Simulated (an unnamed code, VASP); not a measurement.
## Y: VASP beside the unnamed code

```xyz
1
Lattice="-2.0194 2.0194 2.0194 2.0194 -2.0194 2.0194 2.0194 2.0194 -2.0194" Properties=species:S:1:pos:R:3 pbc="T T T"
Y     0.0000    0.0000    0.0000
```

Alike in both runs: task relaxation of cell and atoms; functional PBE; k mesh 14 × 14 × 14; occupations fermi-dirac, width 0.05 eV; non-collinear spin, spin-orbit coupling.

```csv
,VASP,unnamed code
version,VASP 6.6.1,unnamed code
potentials or method,"VASP PAW PBE potentials, release 64 (Y_sv), cutoff 500 eV",all-electron LAPW
```

```tsv
	VASP	unnamed code	unnamed code less VASP
relaxed volume (Å³/atom)	32.87	32.94	+0.075
relaxed length of the cell vector where the two differ most in proportion (Å)	3.495	3.498	+0.0027
```

The unnamed code ran all-electron here, and VASP with PAW potentials.

Cost of the runs:

- unnamed code: 21 s of wall time on 2 threads of an Intel Xeon 6975P-C (Granite Rapids), started by `dft run input.yaml --threads 2 --pin off --max-ram 5120MiB --backend cpu --events-out ev --progress --plain --runs-dir out`.

Each time is that of a single run on a shared host, so it is rough. The unnamed code's time covers its whole relaxation, of 2 steps. The unnamed code was a development build. These times show the scale of the cost.
